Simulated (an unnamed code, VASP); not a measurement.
## Two plane-wave programs on TiO2

POSCAR

```
TiO2
1.0
    2.6711600402     -2.6712510909     -0.0213785241
    2.6711600402      2.6712510909     -0.0213785241
   -2.6353413730      0.0000000000      5.1007702210
Ti O
2 4
Direct
    0.1249747467      0.8750252533      0.2500000000
    0.8750252533      0.1249747467      0.7500000000
    0.3322819419      0.0822483592      0.6645446501
    0.6677180581      0.9177516408      0.3354553499
    0.9177516408      0.6677180581      0.8354553499
    0.0822483592      0.3322819419      0.1645446501
```

File INCAR.step1:

```
SYSTEM = TiO2
PREC     = Accurate       ! precision mode
ENCUT    = 520            ! plane-wave cutoff, eV
ISMEAR   = 0              ! smearing method
SIGMA    = 0.05           ! smearing width, eV
LREAL    = .FALSE.        ! projectors in reciprocal space
LASPH    = .TRUE.         ! aspherical terms in the spheres
NELM     = 80             ! most SCF steps
NBANDS   = 33             ! bands
GGA      = PE             ! functional
ALGO     = Normal         ! electronic algorithm
EDIFF    = 1E-4           ! SCF threshold, eV
LWAVE    = .TRUE.         ! write WAVECAR
LCHARG   = .FALSE.        ! write CHGCAR
```

File INCAR.step2:

```
SYSTEM = TiO2
PREC     = Accurate       ! precision mode
ENCUT    = 520            ! plane-wave cutoff, eV
EDIFF    = 1E-6           ! SCF threshold, eV
ISMEAR   = 0              ! smearing method
SIGMA    = 0.05           ! smearing width, eV
LREAL    = .FALSE.        ! projectors in reciprocal space
LASPH    = .TRUE.         ! aspherical terms in the spheres
NELM     = 80             ! most SCF steps
ALGO     = Normal         ! electronic algorithm
ISIF     = 2              ! what is computed and relaxed
LWAVE    = .FALSE.        ! write WAVECAR
LCHARG   = .FALSE.        ! write CHGCAR
METAGGA  = R2SCAN         ! meta-GGA
LMIXTAU  = .TRUE.       
NBANDS   = 33             ! bands
ISTART   = 1
```

File KPOINTS:

```
Automatic mesh
0
G
  6 6 6
  0 0 0
```

Input for the unnamed code:

```yaml
crystal:
  lattice:
    - [2.6711600402, -2.6712510909, -0.0213785241]
    - [2.6711600402, 2.6712510909, -0.0213785241]
    - [-2.635341373, 0.0, 5.100770221]
  atoms:
    - { symbol: Ti, position: [0.1249747467, 0.8750252533, 0.25] }
    - { symbol: Ti, position: [0.8750252533, 0.1249747467, 0.75] }
    - { symbol: O, position: [0.3322819419, 0.0822483592, 0.6645446501] }
    - { symbol: O, position: [0.6677180581, 0.9177516408, 0.3354553499] }
    - { symbol: O, position: [0.9177516408, 0.6677180581, 0.8354553499] }
    - { symbol: O, position: [0.0822483592, 0.3322819419, 0.1645446501] }
basis:
  ecutwfc: 500
kpoints:
  mp_grid: { grid: [6, 6, 6] }
hamiltonian:
  xc: r2scan
scf:
  occupations: { method: gaussian, width: 0.05 }
output:
  forces: true
  stress: true
  eigenvalues: true
```

Change from the starting cell: strain +0.0600 x Voigt [0, 0, 1, 0, 0, 0], atoms carried along.

Alike in both runs: task single point; functional r2SCAN; k mesh 6 × 6 × 6; occupations gaussian, width 0.05 eV; no spin polarisation.

|  | VASP | unnamed code |
| --- | --- | --- |
| version | VASP 6.6.1 | unnamed code |
| potentials or method | VASP PAW PBE potentials, release 64 (Ti_sv, O) | scalar-relativistic, plane waves, PAW |
| plane-wave cutoff (eV) | 520 | 500 |
| valence electrons in the cell | 48 | 48 |

```csv
,VASP,unnamed code,unnamed code less VASP
gap on the k mesh at the Fermi level (eV),2.50,2.48,-0.023
least direct gap on the mesh (eV),2.86,2.83,-0.028
pressure (GPa),-10.0,-11.0,-1.01
"traceless stress, the component that is largest in VASP (GPa)",-6.83,-6.39,+0.438
rms of the force components (eV/Å),0.348,0.349,+0.0010
```

VASP's potentials were made for PBE, not for r2SCAN. Atom by atom the forces differ by 0.001 eV/Å (rms over components). The functional is the same, so the differences come from potentials, cutoffs and numerics.

Cost of the runs:

|  | unnamed code | VASP |
| --- | --- | --- |
| wall time | 38 s | not given |
| run on | 1 thread | 1 core |
| processor | Intel Xeon at 2.5 GHz (Skylake/Cascade Lake) | Intel Xeon Platinum 8559C (Emerald Rapids) |
| launch command | `dft run input.yaml --threads 1 --pin off --max-ram 2560MiB --backend cpu --events-out ev --progress --plain --runs-dir out` | `mpirun -np 1 vasp_std > vasp.out` |

Each run was timed once on a shared host, so it is rough. A run may also have computed things that aren't shown. The unnamed code was a development build. These times show the scale of the cost.
